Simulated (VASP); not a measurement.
A run of VASP 6.6.1 is set up as follows.

File POSCAR:

```
Ti4AlC3
1.0
    3.0734513352      0.0000000000      0.0000000000
   -1.5367256676      2.6616869336      0.0000000000
    0.0000000000      0.0000000000     23.5575185967
Ti Al C
8 2 6
Direct
    0.3333333333      0.6666666667      0.0509400091
    0.6666666667      0.3333333333      0.9490599909
    0.6666666667      0.3333333333      0.5509400091
    0.3333333333      0.6666666667      0.4490599909
    0.0000000000      0.0000000000      0.1530830134
    0.0000000000      0.0000000000      0.8469169866
    0.0000000000      0.0000000000      0.6530830134
    0.0000000000      0.0000000000      0.3469169866
    0.3333333333      0.6666666667      0.2500000000
    0.6666666667      0.3333333333      0.7500000000
    0.0000000000      0.0000000000      0.0000000000
    0.0000000000      0.0000000000      0.5000000000
    0.6666666667      0.3333333333      0.1081234037
    0.3333333333      0.6666666667      0.8918765963
    0.3333333333      0.6666666667      0.6081234037
    0.6666666667      0.3333333333      0.3918765963
```

The input INCAR.step1:

```
SYSTEM = Ti4AlC3
PREC = Accurate
ENCUT = 520
ISMEAR = 0
SIGMA = 0.1
LREAL = Auto
LASPH = .TRUE.
NELM = 80
NBANDS = 77
GGA = PE
ALGO = Normal
EDIFF = 1E-4
LWAVE = .TRUE.
LCHARG = .FALSE.
```

INCAR.step2

```
SYSTEM = Ti4AlC3
PREC = Accurate
ENCUT = 520
EDIFF = 1E-6
ISMEAR = 0
SIGMA = 0.1
LREAL = Auto
LASPH = .TRUE.
NELM = 80
ALGO = Normal
ISIF = 2
LWAVE = .FALSE.
LCHARG = .FALSE.
METAGGA = R2SCAN
LMIXTAU = .TRUE.
NBANDS = 77
ISTART = 1
```

KPOINTS

```
regular mesh
0
G
  15 15 2
  0 0 0
```

Potentials or basis: VASP PAW PBE potentials, release 64 (Ti_sv, Al, C).

Run with:

```sh
$ cat potpaw_PBE.64/Ti_sv/POTCAR potpaw_PBE.64/Al/POTCAR potpaw_PBE.64/C/POTCAR > POTCAR
$ cp INCAR.step1 INCAR
$ mpirun -np 1 vasp_std > vasp.out
$ cp INCAR.step2 INCAR
$ mpirun -np 1 vasp_std > vasp.out
```

Estimate the pressure.

0.6 GPa.

Estimate the band gap on the k mesh.

zero (bands 63 and 64 overlap by 1.92 eV).

Estimate the largest force.

0.074 eV/Å.

Forces on the atoms (eV/Å):
```
Ti   0.000  0.000  0.012
Ti   0.000  0.000 -0.012
Ti   0.000  0.000  0.012
Ti   0.000  0.000 -0.012
Ti   0.000  0.000  0.074
Ti   0.000  0.000 -0.074
Ti   0.000  0.000  0.074
Ti   0.000  0.000 -0.074
Al   0.000  0.000  0.000
Al   0.000  0.000  0.000
C    0.000  0.000  0.000
C    0.000  0.000  0.000
C    0.000  0.000 -0.029
C    0.000  0.000  0.029
C    0.000  0.000 -0.029
C    0.000  0.000  0.029
```

Caveat: the PAW data sets were made with another functional, which shifts forces and pressure a little.

The r2SCAN single point behind this (16 atoms in its input) took 2.9 h on one MPI rank of virtual AMD Turin. The host was shared with other jobs.
